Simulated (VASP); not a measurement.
# KMg2VF6: single point with r2SCAN

The system is KMg2VF6.

```
Mg K F V
1.0
     0.00000    4.01647    4.01647
     4.01647    0.00000    4.01647
     4.01647    4.01647    0.00000
Mg K F V
2 1 6 1
Direct
  0.25000 0.25000 0.25000
  0.75000 0.75000 0.75000
  0.50000 0.50000 0.50000
  0.78000 0.22000 0.22000
  0.22000 0.78000 0.22000
  0.22000 0.78000 0.78000
  0.78000 0.22000 0.78000
  0.22000 0.22000 0.78000
  0.78000 0.78000 0.22000
  0.00000 0.00000 0.00000
```

* Program: VASP 6.6.1
* Task: single point
* Functional: r2SCAN
* Potentials or basis: VASP PAW PBE potentials, release 64 (Mg, K_sv, F, V_sv)
* Cutoff: 520 eV
* k mesh: 4 × 4 × 4
* Occupations: fermi-dirac, width 0.1 eV
* Spin: no spin polarisation
* Dipole correction: no
* Further INCAR settings: ALGO = Normal; EDIFF = 1e-06; NBANDS = 45

The pressure is 27.2 GPa. The largest force is 1.749 eV/Å. The band gap on the k mesh is zero (filled and empty bands touch).

Forces on the atoms (eV/Å):
```
Mg   0.000  0.000  0.000
Mg   0.000  0.000  0.000
K    0.000  0.000  0.000
F    1.749  0.000  0.000
F    0.000  1.749  0.000
F   -1.749  0.000  0.000
F    0.000 -1.749  0.000
F    0.000  0.000  1.749
F    0.000  0.000 -1.749
V    0.000  0.000  0.000
```

Levels at points of the mesh, in eV from the Fermi level:
| k point | band 32 | band 33 | band 34 | band 35 | band 36 | band 37 |
| --- | --- | --- | --- | --- | --- | --- |
| (0.00, 0.00, 0.00) | -6.71 | -2.32 | -0.02 | -0.02 | -0.02 | 0.40 |
| (0.50, 0.00, 0.00) | -6.85 | -0.69 | -0.16 | 0.22 | 0.22 | 0.52 |
| (0.50, 0.50, 0.00) | -6.72 | -0.27 | -0.05 | 0.33 | 0.33 | 1.03 |

Wall time 6.5 min on 1 thread of Intel Xeon 6455B, on a shared host, peak memory 0.31 GiB.

Caveat: the cell stands under pressure; the PAW data sets were made with another functional, which shifts forces and pressure a little; the run has no spin polarisation; semilocal functionals often make such compounds metallic where correlation or magnetic order opens a gap, which also shifts bond lengths. With open d or f shells a metallic result of r2SCAN can be an artefact of self-interaction; +U or a hybrid may open a gap.
